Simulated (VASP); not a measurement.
Y (a cell with a defect): single point with PBEsol

System: Y (a cell with a defect).

```xyz
15
Lattice="7.3463 0.0000 0.0000 -3.6732 6.3621 0.0000 0.0000 0.0000 11.6613" Properties=species:S:1:pos:R:3 pbc="T T T"
Y     0.0288    2.1959    1.4338
Y     0.0273    2.1952    7.3265
Y     1.8482    1.0739   10.2108
Y    -1.8873    5.2994    1.4382
Y    -0.0608    4.4906    4.3795
Y    -1.8886    5.2993    7.3215
Y    -0.0179    4.2623   10.2114
Y     3.7302    2.0869    1.4360
Y     5.7715    1.0142    4.3803
Y     3.7295    2.0858    7.3237
Y     5.5407    1.0937   10.2093
Y     1.8491    5.3134    1.4367
Y     3.5160    4.0644    4.3807
Y     1.8477    5.3136    7.3239
Y     3.6931    4.2266   10.2113
```

| Property | Result |
| --- | --- |
| Program | VASP 6.6.1 |
| Task | single point |
| Functional | PBEsol |
| Potentials or basis | VASP PAW PBE potentials, release 64 (Y_sv) |
| Cutoff | 520 eV |
| k mesh | 2 × 2 × 2 |
| Occupations | fermi-dirac, width 0.1 eV |
| Spin | no spin polarisation |

* Pressure: -3.3 GPa
* Largest force: 0.008 eV/Å
* Band gap on the k mesh: zero (an odd number of electrons rules out a gap without spin polarisation)

Forces on the atoms (eV/Å):
```
Y   -0.003  0.002 -0.002
Y    0.000  0.005  0.001
Y   -0.001 -0.002 -0.001
Y   -0.003 -0.003 -0.002
Y    0.002 -0.002  0.002
Y   -0.002 -0.004  0.004
Y   -0.002 -0.005 -0.001
Y    0.005 -0.002 -0.003
Y   -0.004  0.001  0.000
Y    0.004  0.002  0.003
Y   -0.001  0.005  0.005
Y   -0.001  0.001 -0.001
Y    0.000  0.005 -0.002
Y    0.001 -0.002 -0.001
Y    0.005 -0.003 -0.002
```

Stress tensor (GPa, compression positive):
```
-3.22  0.00  0.00
 0.00 -3.22  0.00
 0.00  0.00 -3.33
```

Levels at points of the mesh, in eV from the Fermi level:
```tsv
k point	band 78	band 79	band 80	band 81	band 82	band 83	band 84	band 85	band 86	band 87
(0.00, 0.00, 0.00)	-0.54	-0.54	-0.04	-0.04	-0.03	0.04	0.16	0.16	0.26	0.34
(0.50, 0.00, 0.00)	-0.30	-0.24	-0.16	-0.09	-0.02	0.09	0.14	0.21	0.33	0.34
(0.00, 0.50, 0.00)	-0.30	-0.24	-0.16	-0.09	-0.02	0.09	0.14	0.21	0.33	0.34
(0.50, 0.50, 0.00)	-0.30	-0.24	-0.16	-0.10	-0.02	0.09	0.14	0.21	0.33	0.34
(0.00, 0.00, 0.50)	-0.24	-0.24	-0.23	-0.23	-0.23	-0.20	0.07	0.07	0.08	0.08
(0.50, 0.00, 0.50)	-0.22	-0.22	-0.16	-0.12	-0.11	-0.04	-0.01	0.02	0.02	0.26
(0.00, 0.50, 0.50)	-0.22	-0.22	-0.16	-0.12	-0.11	-0.04	-0.01	0.02	0.02	0.26
(0.50, 0.50, 0.50)	-0.22	-0.22	-0.16	-0.12	-0.10	-0.04	-0.01	0.02	0.03	0.26
```

Run time: 20 min on 1 thread of Intel(R) Xeon(R) Platinum 8488C (Sapphire Rapids), on a shared host, peak memory 0.72 GiB.

Caveat: the k points lie up to 0.49 Å⁻¹ apart, too coarse for converged energies and pressures of a metal; the PAW data sets were made with another functional, which shifts forces and pressure a little.
